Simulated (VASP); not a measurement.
# LiNbO3 (Cc) in VASP: further runs, part 2 of 2

VASP 6.6.1.

### Step 5. Single point, PBE (strain +0.1125 x Voigt [0, 1, 0, 0, 0, 0])

Input file INCAR:

```
SYSTEM = LiNbO3
  PREC = Accurate
  ENCUT = 520
  EDIFF = 1E-6
  ISMEAR = 0
  SIGMA = 0.05
  LREAL = .False.
  LASPH = .True.
  NELM = 100
  ALGO = Normal
  ISIF = 2
  LWAVE = .False.
  LCHARG = .False.
  GGA = PE
  NBANDS = 45
```

Input file KPOINTS:

```
regular mesh
0
Gamma
  6 6 6
  0 0 0
```

Input file POSCAR:

```
LiNbO3
1.0
    2.5948427099      1.6666731150      4.6721811297
   -2.5948427099      1.6666731150      4.6721811297
    0.0000000000     -3.3333462300      4.6721811297
Li Nb O
2 2 6
Direct
    0.2816289705      0.2816289705      0.2816289705
    0.7816289705      0.7816289705      0.7816289705
    0.0004207091      0.0004207091      0.0004207091
    0.5004207091      0.5004207091      0.5004207091
    0.1105883052      0.3579662670      0.7210657481
    0.7210657481      0.1105883052      0.3579662670
    0.3579662670      0.7210657481      0.1105883052
    0.2210657481      0.8579662670      0.6105883052
    0.8579662670      0.6105883052      0.2210657481
    0.6105883052      0.2210657481      0.8579662670
```

Potentials or basis: VASP PAW PBE potentials, release 64 (Li_sv, Nb_sv, O).

Command:

```console
$ cat potpaw_PBE.64/Li_sv/POTCAR potpaw_PBE.64/Nb_sv/POTCAR potpaw_PBE.64/O/POTCAR > POTCAR
$ mpirun -np 1 vasp_std > vasp.out
```

OUTCAR:

```text
SYSTEM = LiNbO3
   PREC = Accurate
   ENCUT = 520
   EDIFF = 1E-6
   ISMEAR = 0
   LREAL = .False.
   LASPH = .True.
   NELM = 100
   ISIF = 2
   GGA = PE

 ion  position               nearest neighbor table
   1  0.282  0.282  0.282-   9 2.08  10 2.24   8 2.24   6 2.27
   2  0.782  0.782  0.782-   5 2.08   6 2.24   7 2.24  10 2.27
   3  0.000  0.000  0.000-   7 1.89   6 1.99   5 2.03  10 2.16   8 2.25   9 2.27
   4  0.500  0.500  0.500-   8 1.89  10 1.99   9 2.03   6 2.16   7 2.25   5 2.27
   5  0.111  0.358  0.721-   3 2.03   2 2.08   4 2.27
   6  0.721  0.111  0.358-   3 1.99   4 2.16   2 2.24   1 2.27
   7  0.358  0.721  0.111-   3 1.89   2 2.24   4 2.25
   8  0.221  0.858  0.611-   4 1.89   1 2.24   3 2.25
   9  0.858  0.611  0.221-   4 2.03   1 2.08   3 2.27
  10  0.611  0.221  0.858-   4 1.99   3 2.16   1 2.24   2 2.27

  LATTYP: Found a base centered monoclinic cell.
 ALAT       =     9.9211039267
 B/A-ratio  =     0.5230955605
 C/A-ratio  =     0.5785020742
 COS(beta)  =    -0.5715981240

  Lattice vectors:

[... 198 lines left out ...]

 val. band max:        2.6348612066   @ k =  -0.3333   0.1667   0.0000
 cond. band min:       5.4249680987   @ k =   0.5000  -0.0000   0.3333
 fundamental gap:      2.7901068921
 Fermi energy:         3.0386218316

 k-point     1 :       0.0000    0.0000    0.0000
  band No.  band energies     occupation
      1     -52.3058      2.00000
      2     -52.2982      2.00000
      3     -40.4991      2.00000
      4     -40.4978      2.00000
      5     -28.4663      2.00000
      6     -28.4218      2.00000
[... 1141 lines left out ...]
     44      10.4421      0.00000
     45      11.0396      0.00000

 [... further k-points ...]
[... 5 lines left out ...]
  --------------------------------------------------------------------------------------
  -------------------------------------------------------------------------------------
  Total       -8.5021457    -22.7380456     -7.5790385      0.0000000     -1.3193047      0.0000000
  in kB     -112.3587077   -300.4909012   -100.1595366      0.0000000    -17.4350544      0.0000000
  external PRESSURE =    -171.0030485 kB  Pullay stress =       0.0000000 kB

 VOLUME and BASIS-vectors are now :
 -----------------------------------------------------------------------------
  energy-cutoff  :      520.00
  volume of cell :      121.24
      direct lattice vectors                 reciprocal lattice vectors
     2.594842710  1.666673115  4.672181130     0.192689907  0.099999613  0.071344266
    -2.594842710  1.666673115  4.672181130    -0.192689907  0.099999613  0.071344266
     0.000000000 -3.333346230  4.672181130     0.000000000 -0.199999226  0.071344266

 POSITION                                       TOTAL-FORCE (eV/Angst)
 -----------------------------------------------------------------------------------
      0.00000      0.00000      3.94746        -0.028556     -0.095592     -0.049551
      0.00000      0.00000     10.95574         0.028556     -0.095592     -0.049551
      0.00000      0.00000      0.00590        -1.149192      0.278917      0.797926
      0.00000      0.00000      7.01417         1.149192      0.278917      0.797926
     -0.64191     -1.62263      5.55812         0.788471     -1.174086     -0.292348
      1.58409      0.19287      5.55812         0.276666      1.413836     -0.362144
     -0.94219      1.42976      5.55812        -0.646789     -0.423075     -0.093882
     -1.65266     -0.23691      7.89421         0.646789     -0.423075     -0.093882
      0.64191      1.71071      7.89421        -0.788471     -1.174086     -0.292348
      1.01075     -1.47380      7.89421        -0.276666      1.413836     -0.362144
 -----------------------------------------------------------------------------------
    total drift:                                0.000000     -0.000484     -0.000222

  FREE ENERGIE OF THE ION-ELECTRON SYSTEM (eV)
  ---------------------------------------------------
  free  energy   TOTEN  =       -78.7670418363 eV

  energy  without entropy=      -78.7670418363  energy(sigma->0) =      -78.76704184
```

OSZICAR:

```text
N       E                     dE             d eps       ncg     rms          rms(c)
DAV:   1     0.701497401743E+03    0.70150E+03   -0.36240E+04  6120   0.157E+03
DAV:   2    -0.320161433726E+02   -0.73351E+03   -0.70877E+03  8000   0.529E+02
DAV:   3    -0.927169565503E+02   -0.60701E+02   -0.60140E+02  8768   0.140E+02
DAV:   4    -0.980217918914E+02   -0.53048E+01   -0.52877E+01 11136   0.396E+01
DAV:   5    -0.983237054718E+02   -0.30191E+00   -0.30180E+00  9259   0.611E+00    0.260E+01
DAV:   6    -0.794960916366E+02    0.18828E+02   -0.89925E+01  8192   0.524E+01    0.113E+01
DAV:   7    -0.788633732295E+02    0.63272E+00   -0.11282E+01  9280   0.194E+01    0.497E+00
DAV:   8    -0.788018020866E+02    0.61571E-01   -0.15002E+00 10344   0.839E+00    0.281E+00
DAV:   9    -0.787612735878E+02    0.40528E-01   -0.33395E-01  8518   0.388E+00    0.108E+00
DAV:  10    -0.787669793823E+02   -0.57058E-02   -0.54939E-02  7952   0.162E+00    0.278E-01
DAV:  11    -0.787671589687E+02   -0.17959E-03   -0.54721E-03  8821   0.472E-01    0.151E-01
DAV:  12    -0.787669736993E+02    0.18527E-03   -0.15741E-03  8280   0.239E-01    0.505E-02
DAV:  13    -0.787670262182E+02   -0.52519E-04   -0.24263E-04  7905   0.981E-02    0.186E-02
DAV:  14    -0.787670430936E+02   -0.16875E-04   -0.73708E-05  9832   0.586E-02    0.150E-02
DAV:  15    -0.787670414086E+02    0.16850E-05   -0.10219E-05  8297   0.253E-02    0.335E-03
DAV:  16    -0.787670418363E+02   -0.42764E-06   -0.13883E-06  4384   0.726E-03
   1 F= -.78767042E+02 E0= -.78767042E+02  d E =-.307745E-31
```

stdout:

```text
POSCAR found type information on POSCAR LiNbO
 POSCAR found :  3 types and      10 ions
 scaLAPACK will be used
 LDA part: xc-table for (Slater+PW92), standard interpolation
 POSCAR, INCAR and KPOINTS ok, starting setup
 FFT: planning ... GRIDC
 FFT: planning ... GRID_SOFT
 FFT: planning ... GRID
 WAVECAR not read
 entering main loop
```

Wall time 18 min (1 thread of AMD EPYC 7R43 (Zen 3), shared host); peak memory 0.42 GiB.

What came out:

```yaml
Free_energy: -78.7670 eV
Largest_force: 1.485 eV/Å
Band_gap_on_the_k_mesh: 2.79 eV, indirect (least direct gap 2.83 eV)
```

Forces on the atoms (eV/Å):
```
Li  -0.029 -0.096 -0.050
Li   0.029 -0.096 -0.050
Nb  -1.149  0.279  0.798
Nb   1.149  0.279  0.798
O    0.788 -1.174 -0.292
O    0.277  1.414 -0.362
O   -0.647 -0.423 -0.094
O    0.647 -0.423 -0.094
O   -0.788 -1.174 -0.292
O   -0.277  1.414 -0.362
```

Caveat: the cell differs from its parent crystal (strain +0.1125 x Voigt [0, 1, 0, 0, 0, 0]); the cutoff is under 1.25 times the usual one of these potentials, so pressure, stress and relaxed cells hold a basis-set (Pulay) error; forces of over 1 eV/Å act on the atoms, so gaps and moduli don't describe the material at rest.

### Step 6. Single point, PBE (strain +0.1312 x Voigt [0, 1, 0, 0, 0, 0])

Input file INCAR:

```
SYSTEM = LiNbO3
PREC = Accurate
ENCUT = 520
EDIFF = 1E-6
ISMEAR = 0
SIGMA = 0.05
LREAL = .FALSE.
LASPH = .TRUE.
NELM = 80
ALGO = Normal
ISIF = 2
LWAVE = .FALSE.
LCHARG = .FALSE.
GGA = PE
NBANDS = 45
```

Input file KPOINTS:

```
Automatic mesh
0
G
  6 6 6
  0 0 0
```

Changes to POSCAR since step 5:

```diff
@@ -2,5 +2,5 @@
 1.0
-    2.5948427099      1.6666731150      4.6721811297
-   -2.5948427099      1.6666731150      4.6721811297
-    0.0000000000     -3.3333462300      4.6721811297
+    2.5948427099      1.6946882047      4.6721811297
+   -2.5948427099      1.6946882047      4.6721811297
+    0.0000000000     -3.3893764093      4.6721811297
 Li Nb O
```

Potentials or basis: VASP PAW PBE potentials, release 64 (Li_sv, Nb_sv, O).

Command:

```console
$ cat potpaw_PBE.64/Li_sv/POTCAR potpaw_PBE.64/Nb_sv/POTCAR potpaw_PBE.64/O/POTCAR > POTCAR
$ mpirun -np 1 vasp_std > vasp.out
```

Wall time 15 min (1 thread of AMD EPYC 7R43 (Zen 3), shared host); peak memory 0.44 GiB.

Results (log left out):

* Free energy: -78.3674 eV
* Largest force: 1.632 eV/Å
* Band gap on the k mesh: 2.63 eV, indirect (least direct gap 2.68 eV)

Forces in eV/Å, atoms in the order of the input:
```
Li  -0.038 -0.101 -0.056
Li   0.038 -0.101 -0.056
Nb  -1.251  0.275  0.862
Nb   1.251  0.275  0.862
O    0.840 -1.279 -0.307
O    0.252  1.570 -0.369
O   -0.760 -0.465 -0.130
O    0.760 -0.465 -0.130
O   -0.840 -1.279 -0.307
O   -0.252  1.570 -0.369
```

Levels at points of the mesh, in eV from the valence-band top:
| k point | band 32 | band 33 | band 34 | band 35 | band 36 | band 37 |
| --- | --- | --- | --- | --- | --- | --- |
| (0.00, 0.00, 0.00) | -0.20 | -0.13 | -0.09 | 2.71 | 2.72 | 3.00 |
| (0.50, 0.00, 0.00) | -0.42 | -0.25 | 0.00 | 2.86 | 2.94 | 3.31 |
| (0.50, 0.50, 0.00) | -0.72 | -0.67 | -0.43 | 2.88 | 2.95 | 3.59 |
| (0.00, 0.00, 0.50) | -0.41 | -0.10 | -0.10 | 2.94 | 2.94 | 3.61 |
| (0.50, 0.00, 0.50) | -0.76 | -0.46 | -0.19 | 2.72 | 3.25 | 3.31 |
| (0.50, 0.50, 0.50) | -0.55 | -0.35 | -0.35 | 3.21 | 3.21 | 3.71 |

Caveat: the cell differs from its parent crystal (strain +0.1312 x Voigt [0, 1, 0, 0, 0, 0]); the cutoff is under 1.25 times the usual one of these potentials, so pressure, stress and relaxed cells hold a basis-set (Pulay) error; forces of over 1 eV/Å act on the atoms, so gaps and moduli don't describe the material at rest. A k mesh can miss the band edges.

### Step 7. The runs side by side

| cell | gap on the mesh (eV) | largest force (eV/Å) |
| --- | --- | --- |
| a = 5.494, b = 5.494, c = 5.321 Å, angles 50.5, 50.5, 56.4°, 10 atoms | 3.75 | 5.46 |
| a = 5.507, b = 5.507, c = 5.376 Å, angles 51.8, 51.8, 56.2°, 10 atoms | 3.81 | 3.56 |
| a = 5.521, b = 5.521, c = 5.432 Å, angles 53.1, 53.1, 56.1°, 10 atoms | 3.78 | 2.06 |
| a = 5.598, b = 5.598, c = 5.739 Å, angles 59.6, 59.6, 55.2°, 10 atoms | 2.79 | 1.49 |
| a = 5.607, b = 5.607, c = 5.772 Å, angles 60.2, 60.2, 55.1°, 10 atoms | 2.63 | 1.63 |

Alike in all rows: task single point; level PBE; potentials or basis VASP PAW PBE potentials, release 64 (Li_sv, Nb_sv, O); no spin polarisation; k mesh 6 × 6 × 6; cutoff (eV) 520; smearing gaussian 0.05 eV.

Caveats: the cutoff is under 1.25 times the usual one of these potentials, so pressure, stress and relaxed cells hold a basis-set (Pulay) error; forces of over 1 eV/Å act on the atoms, so gaps and moduli don't describe the material at rest.

Total energies depend on the potentials used, so only differences within one code and one set of settings carry meaning.
